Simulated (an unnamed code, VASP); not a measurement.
One calculation of NbC, two programs

```
Nb C
1.0
     0.00000    2.24248    2.24248
     2.24248    0.00000    2.24248
     2.24248    2.24248    0.00000
Nb C
1 1
Direct
  0.00000 0.00000 0.00000
  0.50000 0.50000 0.50000
```

Alike in both runs: task single point; functional PBE; dispersion D4; k mesh 14 × 14 × 14; occupations gaussian, width 0.05 eV; non-collinear spin, spin-orbit coupling.

```csv
,VASP,unnamed code
version,VASP 6.6.1,unnamed code
potentials or method,"VASP PAW PBE potentials, release 64 (Nb_sv, C)","plane waves, PAW"
plane-wave cutoff (eV),600,420
valence electrons in the cell,17,17
```

|  | VASP | unnamed code | unnamed code less VASP |
| --- | --- | --- | --- |
| pressure (GPa) | -5.6 | -5.0 | +0.55 |

Cost of the runs:

|  | VASP | unnamed code |
| --- | --- | --- |
| wall time | not given | 9.2 s |
| run on | 1 core | 4 threads |
| processor | virtual AMD Turin | Arm Neoverse V1 |
| launch command | `mpirun -np 1 vasp_ncl > vasp.out` | `dft run input.yaml --threads 4 --pin off --max-ram 7168MiB --backend cpu --events-out ev --progress --plain --runs-dir out` |

Each time is that of a single run on a host shared with other jobs, which can slow it. A time includes anything else that the run computed. The unnamed code was a development build.
